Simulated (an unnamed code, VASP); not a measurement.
Two plane-wave programs on MgO

```
Mg O
1.0
     3.48410    0.00000    0.00000
    -1.74205    3.01732    0.00000
     0.00000    0.00000    4.18569
Mg O
2 2
Direct
  0.66667 0.33333 0.75000
  0.33333 0.66667 0.25000
  0.62938 0.25876 0.25000
  0.29605 0.59210 0.75000
```

Change from the starting cell: all O atoms moved +0.225 Å, as atom 3 towards its neighbour atom 2 (Mg) at 2.012 Å.

Alike in both runs: task single point; functional r2SCAN; k mesh 6 × 6 × 6; occupations gaussian, width 0.05 eV; no spin polarisation.

```csv
,VASP,unnamed code
version,VASP 6.6.1,unnamed code
potentials or method,"VASP PAW PBE potentials, release 64 (Mg_sv, O)","scalar-relativistic, plane waves, PAW"
plane-wave cutoff (eV),920,500
valence electrons in the cell,32,32
```

VASP gave:

```
gap on the k mesh at the Fermi level (eV)                     : 4.05
least direct gap on the mesh (eV)                             : 4.05
pressure (GPa)                                                : 5.3
traceless stress, the component that is largest in VASP (GPa) : 6.14
rms of the force components (eV/Å)                            : 1.477
```

Question: Which values does the unnamed code return?

Answer: gap on the k mesh at the Fermi level (eV): 4.05; least direct gap on the mesh (eV): 4.05; pressure (GPa): 4.7; traceless stress, the component that is largest in VASP (GPa): 5.97; rms of the force components (eV/Å): 1.441.

VASP's potentials were made for PBE, not for r2SCAN. Atom by atom the forces differ by 0.036 eV/Å (rms over components). The functional is the same, so the differences come from potentials, cutoffs and numerics.

Run times:

|  | VASP | unnamed code |
| --- | --- | --- |
| wall time | not given | 8.9 s |
| run on | 1 core | 1 thread |
| processor | Intel Xeon Platinum 8488C (Sapphire Rapids) | Arm Neoverse V2 |
| launch command | `mpirun -np 1 vasp_std > vasp.out` | `dft run input.yaml --threads 1 --pin off --max-ram 2560MiB --backend cpu --events-out ev --progress --plain --runs-dir out` |

Each run was timed once on a shared host, so it is rough. A time includes anything else that the run computed. The unnamed code was a development build. These times show the scale of the cost.
